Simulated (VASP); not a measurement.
**Mn: single point with r2SCAN**

Mn:

```
Mn
1.0
    -1.41616    1.41616    1.41616
     1.41616   -1.41616    1.41616
     1.41616    1.41616   -1.41616
Mn
1
Direct
  0.00000 0.00000 0.00000
```

This isn't the form of Mn at room conditions, which is a 58-atom cubic cell.

| Property | Result |
| --- | --- |
| Program | VASP 6.6.1 |
| Task | single point |
| Functional | r2SCAN |
| Potentials or basis | VASP PAW PBE potentials, release 64 (Mn_pv) |
| Cutoff | 520 eV |
| k mesh | 18 × 18 × 18 |
| Occupations | fermi-dirac, width 0.1 eV |
| Spin | no spin polarisation |
| Dipole correction | no |
| Further INCAR settings | ALGO = Normal; EDIFF = 1e-06; NBANDS = 12 |

The pressure is -19.6 GPa and the band gap on the k mesh is zero (an odd number of electrons rules out a gap without spin polarisation).

Levels at points of the mesh, in eV from the Fermi level:
| k point | band 2 | band 3 | band 4 | band 5 | band 6 | band 7 | band 8 | band 9 | band 10 | band 11 |
| --- | --- | --- | --- | --- | --- | --- | --- | --- | --- | --- |
| (0.00, 0.00, 0.00) | -49.85 | -49.85 | -8.94 | -1.65 | -1.65 | -1.65 | 0.49 | 0.49 | 24.07 | 24.07 |
| (0.50, 0.00, 0.00) | -50.06 | -49.85 | -4.92 | -3.05 | 0.38 | 0.40 | 0.76 | 1.69 | 8.98 | 18.20 |
| (0.50, 0.50, 0.50) | -50.31 | -50.31 | -4.55 | -4.55 | 1.35 | 1.35 | 1.35 | 10.49 | 10.49 | 10.49 |

It took 110 s on 1 thread of Intel Xeon 8259CL (shared host), peak memory 0.14 GiB.

Caveat: the cell stands under tension; the PAW data sets were made with another functional, which shifts forces and pressure a little; the run has no spin polarisation. Spin polarisation is off, so any magnetic state and its effect on volume and gap are missing.
